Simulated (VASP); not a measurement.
# Al14SiO24 (a cell with a defect) in VASP: settings compared

Al14SiO24 (a cell with a defect) is run at these levels: LDA, PBE; tasks: single point.

Everything below comes from runs of VASP 6.6.1. Logs are shortened: lines on timing, memory, paths and dates and some standing lists are left out, and cuts for length are marked.

**1. The cell of the first run**

The cell holds a defect, 39 atoms: a = 5.181 Å, b = 10.361 Å, c = 10.361 Å, α = 55.29°, β = 55.29°, γ = 55.29°.

**2. Single point, LDA**

INCAR reads:

```
ALGO = Normal
EDIFF = 1E-6
ENCUT = 520
GGA = CA
GGA_COMPAT = F
ISIF = 2
ISMEAR = -1
LASPH = T
LCHARG = F
LREAL = Auto
LWAVE = F
NBANDS = 120
NELECT = 192.0
NELM = 120
PREC = Accurate
SIGMA = 0.01
```

KPOINTS reads:

```
Automatic mesh
0
Gamma
  1 1 1
  0.25 0.25 0.25
```

POSCAR reads:

```
Al14SiO24
1.0
    2.4039417600      1.3879164200      4.3742070900
   -4.8078835200      2.7758328500      8.7484141900
    0.0000000000     -5.5516656900      8.7484141900
Si Al O
1 14 24
Direct
    0.6540020100      0.3306105100      0.3376375700
    0.1485920200      0.0767054700      0.0716264000
    0.3522543800      0.1736563500      0.1740137000
    0.6472395000      0.3277773500      0.8188884500
    0.8430228200      0.4296890200      0.9279649200
    0.1466618000      0.0947998900      0.5601681900
    0.3594398600      0.1759280900      0.6713234700
    0.6507366900      0.8183973800      0.3261403700
    0.8498786300      0.9245049300      0.4282962600
    0.1168693100      0.5629650600      0.1010351000
    0.3366447000      0.6788512900      0.1752643400
    0.6509811200      0.8244580200      0.8230756700
    0.8630157600      0.9236557400      0.9222412100
    0.1904122900      0.5637688500      0.5662239500
    0.3553226300      0.6720001400      0.6820505800
    0.4452470100      0.0281587700      0.3730332600
    0.9383286000      0.1280368800      0.2807406300
    0.0430166900      0.3669027100      0.2158784000
    0.7496725200      0.2206693500      0.0269946700
    0.3075213500      0.2679500200      0.4653434300
    0.5568660800      0.4605587500      0.1371203100
    0.4462750500      0.0303303500      0.8725839200
    0.9459507200      0.1285319500      0.7725069600
    0.0561095900      0.3751625600      0.7224376300
    0.7534042700      0.2154033700      0.5247649100
    0.2496879900      0.2759992100      0.9696882400
    0.5258730400      0.4795380800      0.6415771800
    0.4314703800      0.5249433900      0.3686397300
    0.9449374900      0.6433334800      0.2615723000
    0.0589607100      0.8804282800      0.2210098700
    0.7445343800      0.7228258600      0.0298626700
    0.2508708000      0.7780960700      0.4707345400
    0.5570055000      0.9748633800      0.1221579800
    0.4340735000      0.5284656100      0.8880644800
    0.9310844000      0.6270146300      0.7856436100
    0.0588064200      0.8771669900      0.7200606900
    0.7577290700      0.7205913900      0.5279350900
    0.2561365000      0.7845709000      0.9667205500
    0.5590486500      0.9658140100      0.6275295200
```

Potentials or basis: VASP PAW LDA potentials, release 64 (Si, Al, O).

Command:

```sh
$ cat potpaw_LDA.64/Si/POTCAR potpaw_LDA.64/Al/POTCAR potpaw_LDA.64/O/POTCAR > POTCAR
$ mpirun -np 1 vasp_std > vasp.out
```

OUTCAR:

```text
EDIFF = 1E-6
   ENCUT = 520
   GGA = CA
   ISIF = 2
   ISMEAR = -1
   LASPH = T
   LREAL = Auto
   NELECT = 192.0
   NELM = 120
   PREC = Accurate

 ion  position               nearest neighbor table
   1  0.654  0.331  0.338-  20 1.74  28 1.78  18 1.80  25 1.80  21 1.90  17 1.96   7 2.71  11 2.83
                             3 2.84
   2  0.149  0.077  0.072-  30 1.85  19 1.87  22 1.88  26 1.94  33 1.99  17 2.03   3 2.63   5 2.83
                             9 2.86  13 2.86   3 3.27  11 3.27   7 3.27
   3  0.352  0.174  0.174-  18 1.82  16 1.88  19 1.88  33 1.94  17 1.98  26 1.99   2 2.63   1 2.84
                             4 2.85   8 2.85   6 3.20  10 3.21   2 3.27
   4  0.647  0.328  0.819-  27 1.77  23 1.88  26 1.90  24 1.99  19 2.02  34 2.06   5 2.70  15 2.75
                             3 2.85   7 2.85   5 3.28  13 3.29
   5  0.843  0.430  0.928-  35 1.85  21 1.89  26 1.90  34 1.94  24 2.01  19 2.02   4 2.70   2 2.83
                            14 2.91  10 2.91  12 3.23   4 3.28
   6  0.147  0.095  0.560-  25 1.81  16 1.88  20 1.91  23 1.97  36 2.02  39 2.05   7 2.62   9 2.83
                            13 2.91   3 3.20   7 3.24
   7  0.359  0.176  0.671-  25 1.83  22 1.88  20 1.89  24 1.90  23 2.00  39 2.01   6 2.62   1 2.71
                            12 2.82   4 2.85  14 3.19   6 3.24   2 3.27
   8  0.651  0.818  0.326-  29 1.77  32 1.86  33 1.92  37 1.99  16 2.02  30 2.05   9 2.69  11 2.75
                            15 2.84   3 2.85   9 3.27  13 3.29
   9  0.850  0.925  0.428-  39 1.86  32 1.87  17 1.90  37 1.96  30 1.97  16 1.99   8 2.69   6 2.83
                             2 2.86  14 2.90  12 3.23   8 3.27
  10  0.117  0.563  0.101-  29 1.82  18 1.82  31 1.90  34 1.95  21 2.06  38 2.20  11 2.63  13 2.90
                             5 2.91   3 3.21  11 3.22
  11  0.337  0.679  0.175-  28 1.84  29 1.86  30 1.89  31 1.91  38 1.96  21 2.03  10 2.63   8 2.75
                            12 2.83   1 2.83  10 3.22  14 3.23   2 3.27
  12  0.651  0.824  0.823-  35 1.82  38 1.83  39 1.84  31 1.99  36 2.00  22 2.00  13 2.66   7 2.82
                            15 2.82  11 2.83  13 3.23   5 3.23   9 3.23
  13  0.863  0.924  0.922-  38 1.85  23 1.90  33 1.91  36 1.96  31 2.00  22 2.01  12 2.66   2 2.86
                            10 2.90   6 2.91  12 3.23   8 3.29   4 3.29
  14  0.190  0.564  0.566-  28 1.83  27 1.85  24 1.89  32 1.99  37 1.99  35 2.15  15 2.69   9 2.90
                             5 2.91   7 3.19  11 3.23
  15  0.355  0.672  0.682-  27 1.86  36 1.89  34 1.90  37 1.91  35 2.03  32 2.06  14 2.69   4 2.75
                            12 2.82   8 2.84
  16  0.445  0.028  0.373-   3 1.88   6 1.88   9 1.99   8 2.02
  17  0.938  0.128  0.281-   9 1.90   1 1.96   3 1.98   2 2.03
  18  0.043  0.367  0.216-   1 1.80  10 1.82   3 1.82
  19  0.750  0.221  0.027-   2 1.87   3 1.88   4 2.02   5 2.02
  20  0.308  0.268  0.465-   1 1.74   7 1.89   6 1.91
  21  0.557  0.461  0.137-   5 1.89   1 1.90  11 2.03  10 2.06
  22  0.446  0.030  0.873-   2 1.88   7 1.88  12 2.00  13 2.01
  23  0.946  0.129  0.773-   4 1.88  13 1.90   6 1.97   7 2.00
  24  0.056  0.375  0.722-  14 1.89   7 1.90   4 1.99   5 2.01
  25  0.753  0.215  0.525-   1 1.80   6 1.81   7 1.83
[... 219 lines left out ...]
   EFERMI_NEDOS =   21; number of points for ismear=-14 and -15
   IALGO  =     38    algorithm
   IMIX   =      4    mixing-type and parameters
     AMIX     =   0.40;   BMIX     =  1.00
     AMIX_MAG =   1.60;   BMIX_MAG =  1.00
  volume/ion in A,a.u.               =       8.98        60.61
  Fermi-wavevector in a.u.,A,eV,Ry     =   1.339808  2.531870 24.423628  1.795086
  Thomas-Fermi vector in A             =   2.468171
   LORBIT       =      0    0 simple, 1 ext, 2 COOP (PROOUT), +10 PAW based schemes
   GGA     = CA    functional components
   LHFCALC =     F    Hartree Fock is set to
   AEXX    =    0.0000 exact exchange contribution
   IVDW    =     0    specifies the selected vdW correction
   LEPSILON=     F    determine dielectric tensor
   LRPA    =     F    only Hartree local field effects (RPA)
 non-spin polarized calculation
  energy-cutoff  :      520.00
  volume of cell :      350.27
 maximum number of plane-waves:      9444
 NGX is ok and might be reduce to    40
   NGX = 19   NGY = 39   NGZ = 39

 number of electron     192.0000002 magnetization

 Free energy of the ion-electron system (eV)
  ---------------------------------------------------
  ext. energy  EPLUGINS =         0.00000000
  ---------------------------------------------------
  free energy    TOTEN  =      -307.17156895 eV

  energy without entropy =     -307.17156895  energy(sigma->0) =     -307.17156895

 E-fermi :   6.0816     XC(G=0): -11.9121

 val. band max:        5.7417716295   @ k =   0.2500   0.2500   0.2500
 cond. band min:      11.5193785928   @ k =   0.2500   0.2500   0.2500
 fundamental gap:      5.7776069633
 Fermi energy:         6.0815987079

 k-point     1 :       0.2500    0.2500    0.2500
  band No.  band energies     occupation
      1     -13.7211      2.00000
      2     -12.8350      2.00000
      3     -12.6473      2.00000
      4     -12.6245      2.00000
      5     -12.5110      2.00000
      6     -12.4748      2.00000
[... 100 lines left out ...]
    107      14.6054      0.00000
    108      14.7024      0.00000
 [bands above 108 left out]

------------------------ aborting loop because EDIFF is reached ----------------------------------------

  FORCE on cell =-STRESS in cart. coord.  units (eV):
  Direction    XX          YY          ZZ          XY          YZ          ZX
  --------------------------------------------------------------------------------------
  -------------------------------------------------------------------------------------
  Total       -4.1245065     -6.9771862      2.0633668      0.0715589      0.0139718     -0.4126960
  in kB      -18.8662129    -31.9148681      9.4382001      0.3273231      0.0639094     -1.8877436
  external PRESSURE =     -13.7809603 kB  Pullay stress =       0.0000000 kB

 VOLUME and BASIS-vectors are now :
 -----------------------------------------------------------------------------
  energy-cutoff  :      520.00
  volume of cell :      350.27
      direct lattice vectors                 reciprocal lattice vectors
     2.403941760  1.387916420  4.374207090     0.207991728  0.120084080  0.076204287
    -4.807883520  2.775832850  8.748414190    -0.103995864  0.060042040  0.038102144
     0.000000000 -5.551665690  8.748414190    -0.000000000 -0.120084080  0.038102144

 POSITION                                       TOTAL-FORCE (eV/Angst)
 -----------------------------------------------------------------------------------
     -0.01735     -0.04903      8.70685        -0.030547     -0.005815      0.051993
     -0.01158      0.02151      1.94764         0.001031      0.010990      0.016973
      0.01188      0.00487      4.58240        -0.003097      0.003700     -0.016069
     -0.01999     -2.73803     12.86267         0.004329      0.025961     -0.003352
     -0.03932     -2.78896     15.56488        -0.002050      0.006051     -0.028874
     -0.10322     -2.64316      6.37146        -0.037641      0.019720      0.029532
[... 31 lines left out ...]
     -3.15639     -2.83358     16.44142         0.026477     -0.060199      0.042398
     -3.29960     -0.02698     16.38462        -0.085904      0.016745      0.024712
 -----------------------------------------------------------------------------------
    total drift:                               -0.011647      0.011653     -0.000608

  FREE ENERGIE OF THE ION-ELECTRON SYSTEM (eV)
  ---------------------------------------------------
  free  energy   TOTEN  =      -307.1715689459 eV

  energy  without entropy=     -307.1715689459  energy(sigma->0) =     -307.17156895
```

Run time: 4.5 min. Hardware: 1 thread of Intel Xeon 8481C, shared host; peak memory 0.42 GiB.

Results:

```yaml
Free_energy: -307.1716 eV
Largest_force: 0.353 eV/Å
```

Forces on the atoms (eV/Å):
```
Si  -0.031 -0.006  0.052
Al   0.001  0.011  0.017
Al  -0.003  0.004 -0.016
Al   0.004  0.026 -0.003
Al  -0.002  0.006 -0.029
Al  -0.038  0.020  0.030
Al  -0.004  0.005 -0.018
Al   0.023 -0.016 -0.003
Al   0.015 -0.013 -0.030
Al  -0.007 -0.053  0.013
Al  -0.007 -0.027 -0.015
Al  -0.004 -0.003  0.002
Al   0.005  0.008 -0.022
Al   0.040  0.026  0.025
Al   0.020  0.010 -0.041
O    0.089  0.014  0.003
O    0.039  0.080  0.031
O   -0.010 -0.024 -0.174
O   -0.042  0.072  0.000
O    0.305 -0.090  0.153
O   -0.059  0.013  0.052
O    0.097 -0.008 -0.007
O    0.064  0.063  0.014
O   -0.033 -0.098  0.013
O   -0.004  0.015 -0.196
O    0.050 -0.101 -0.005
O   -0.257 -0.204  0.102
O    0.024  0.010 -0.168
O   -0.036  0.322  0.099
O   -0.052 -0.075  0.004
O   -0.054  0.087 -0.010
O    0.026 -0.066  0.002
O   -0.111 -0.002  0.001
O    0.109  0.006  0.010
O    0.032  0.055  0.031
O   -0.048 -0.121  0.000
O   -0.083  0.099  0.017
O    0.026 -0.060  0.042
O   -0.086  0.017  0.025
```

Levels at points of the mesh, in eV from the Fermi level:
```tsv
k point	band 94	band 95	band 96	band 97	band 98	band 99
(0.25, 0.25, 0.25)	-0.73	-0.53	-0.34	5.44	7.20	7.72
```

Caveat: the k points lie up to 1.22 Å⁻¹ apart, too coarse for converged energies, forces and pressures; the cell carries a net charge on a neutralising background, which shifts energy and pressure; the cell is charged against a uniform background, so pressure and absolute levels hang on convention.

**3. Single point, PBE**

INCAR reads:

```
SYSTEM = Al14SiO24
PREC     = Accurate       ! precision mode
ENCUT    = 520            ! plane-wave cutoff, eV
EDIFF    = 1E-6           ! SCF threshold, eV
ISMEAR   = -1             ! smearing method
SIGMA    = 0.01           ! smearing width, eV
LREAL    = Auto         
LASPH    = .TRUE.         ! aspherical terms in the spheres
NELM     = 120            ! most SCF steps
ALGO     = Normal         ! electronic algorithm
ISIF     = 2              ! what is computed and relaxed
LWAVE    = .FALSE.        ! write WAVECAR
LCHARG   = .FALSE.        ! write CHGCAR
GGA      = PE             ! functional
NBANDS   = 120            ! bands
NELECT   = 192.0        
GGA_COMPAT= .FALSE.
```

KPOINTS is that of step 2.

POSCAR reads:

```
Al14SiO24
1.0
    2.4039417600      1.3879164200      4.3742070900
   -4.8078835200      2.7758328500      8.7484141900
    0.0000000000     -5.5516656900      8.7484141900
Si Al O
1 14 24
Direct
    0.8465108713      0.4122165989      0.4197548596
    0.1452036464      0.0678271826      0.0782873607
    0.3101583701      0.1836311876      0.1865270027
    0.6506541033      0.3215963744      0.8257845420
    0.8498348366      0.4237446040      0.9318734917
    0.1411789286      0.0785449801      0.5743711064
    0.3539518973      0.1896906950      0.6554998172
    0.6575548930      0.8218957511      0.3206071608
    0.8533233096      0.9310116862      0.4224812844
    0.1639130330      0.5746204141      0.0714412633
    0.3837298101      0.6488225986      0.1873412916
    0.6375061749      0.8276397462      0.8266676092
    0.8495745315      0.9268496870      0.9258116408
    0.1482048141      0.5758922783      0.5766254157
    0.3519084062      0.6782864902      0.6735815090
    0.4444671087      0.0274234063      0.3751224149
    0.9746947872      0.1083161357      0.2707328059
    0.0691726633      0.3812199583      0.2253756352
    0.7428015189      0.2219720479      0.0296991160
    0.1932175675      0.2845309704      0.4823094206
    0.5556407720      0.4883450612      0.1069181816
    0.4417683917      0.0298431240      0.8731064005
    0.9415524895      0.1223718512      0.7844623035
    0.0553012770      0.3768490329      0.7221416745
    0.7471620277      0.2251163972      0.5349767442
    0.2496665242      0.2791708885      0.9721808013
    0.5622999549      0.4691104842      0.6222315147
    0.4575010030      0.5338963271      0.3834387121
    0.9436902530      0.6127713868      0.2897359705
    0.0664794347      0.8618175501      0.2218297025
    0.7560048424      0.7200319630      0.0274686475
    0.2508955782      0.7801735800      0.4742797567
    0.5694717136      0.9642777350      0.1232562737
    0.4415194979      0.5288958181      0.8698536272
    0.9435505472      0.6277281021      0.7754152752
    0.0542680353      0.8773040578      0.7199698507
    0.7508236508      0.7228759194      0.5296388579
    0.2443648118      0.7832037208      0.9657272487
    0.5546240222      0.9773310172      0.6217631838
```

Potentials or basis: VASP PAW PBE potentials, release 64 (Si, Al, O).

Command:

```sh
$ cat potpaw_PBE.64/Si/POTCAR potpaw_PBE.64/Al/POTCAR potpaw_PBE.64/O/POTCAR > POTCAR
$ mpirun -np 1 vasp_std > vasp.out
```

Run time: 2.7 min. Hardware: 1 thread of Intel Xeon 8481C, shared host; peak memory 0.54 GiB.

The run converged. Its results:

| Quantity | Value |
| --- | --- |
| Free energy | -275.0994 eV |
| Largest force | 0.040 eV/Å |

Forces on the atoms (eV/Å):
```
Si  -0.011  0.020 -0.003
Al  -0.006  0.012 -0.010
Al  -0.019 -0.003  0.012
Al   0.001 -0.004 -0.008
Al   0.010 -0.005  0.008
Al   0.017  0.000 -0.018
Al   0.002  0.018  0.003
Al  -0.010  0.000 -0.005
Al  -0.010 -0.013  0.008
Al  -0.004 -0.007 -0.024
Al   0.012 -0.013  0.009
Al   0.003  0.003 -0.012
Al  -0.001  0.002  0.006
Al   0.001 -0.005 -0.014
Al   0.000  0.000  0.011
O    0.004 -0.003 -0.003
O    0.009  0.000  0.011
O    0.014  0.023 -0.010
O    0.005 -0.005 -0.007
O    0.020 -0.018  0.030
O   -0.003  0.010  0.009
O   -0.005  0.003 -0.001
O    0.000  0.000  0.000
O   -0.005 -0.003  0.004
O    0.004 -0.029 -0.008
O    0.003  0.008 -0.003
O   -0.006 -0.010  0.009
O   -0.025  0.011 -0.003
O   -0.013  0.006  0.005
O    0.010  0.002 -0.003
O    0.000  0.002  0.004
O   -0.003  0.001 -0.002
O   -0.001 -0.003  0.000
O   -0.005  0.002  0.000
O   -0.002 -0.002  0.001
O    0.001  0.003  0.000
O    0.003  0.001  0.005
O    0.003 -0.004 -0.002
O    0.008 -0.002  0.000
```

Levels at points of the mesh, in eV from the Fermi level:
| k point | band 93 | band 94 | band 95 | band 96 | band 97 | band 98 | band 99 | band 100 |
| --- | --- | --- | --- | --- | --- | --- | --- | --- |
| (0.25, 0.25, 0.25) | -0.98 | -0.70 | -0.50 | -0.32 | 5.53 | 7.38 | 7.93 | 7.95 |

Caveat: the k points lie up to 1.22 Å⁻¹ apart, too coarse for converged energies, forces and pressures; the cell carries a net charge on a neutralising background, which shifts energy and pressure; the cell is charged against a uniform background, so pressure and absolute levels hang on convention.

(Part 1 of 2 ends here.)
